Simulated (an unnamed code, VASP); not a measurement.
Two plane-wave programs on C

```
C
1.0
     2.46698    0.00000    0.00000
    -1.23349    2.13646    0.00000
     0.00000    0.00000   12.07785
C
4
Cartesian
  0.0000 0.0000 3.0195
  0.0000 0.0000 9.0584
  0.0000 1.4243 3.0195
  1.2335 0.7122 9.0584
```

Alike in both runs: task single point; functional PBE; k mesh 12 × 12 × 2; occupations gaussian, width 0.1 eV; collinear spin.

```csv
,VASP,unnamed code
version,VASP 6.6.1,unnamed code
potentials or method,"VASP PAW PBE potentials, release 64 (C)","scalar-relativistic, plane waves, PAW"
plane-wave cutoff (eV),520,420
valence electrons in the cell,16,16
```

```csv
,VASP,unnamed code,unnamed code less VASP
gap on the k mesh at the Fermi level (eV),none,none,-
pressure (GPa),0.2,-0.1,-0.24
"traceless stress, the component that is largest in VASP (GPa)",-0.25,0.06,+0.304
net moment per atom (μB),0.00,0.00,0.000
```

A gap of «none» marks a metal or a gap that the smearing closes. With one functional, cell and mesh, what is left measures potentials, basis and numerics. The unnamed code's warnings: seeded moment not kept.

Run times:

- unnamed code: 5.6 s of wall time on 1 thread of an Intel Xeon at 2.7 GHz, started by `dft run input.yaml --threads 1 --pin off --max-ram 2560MiB --backend cpu --events-out ev --progress --plain --runs-dir out`.

Each run was timed once on a shared host, so it is rough. A run may also have computed things that aren't shown. The unnamed code was a development build. These times show the scale of the cost.
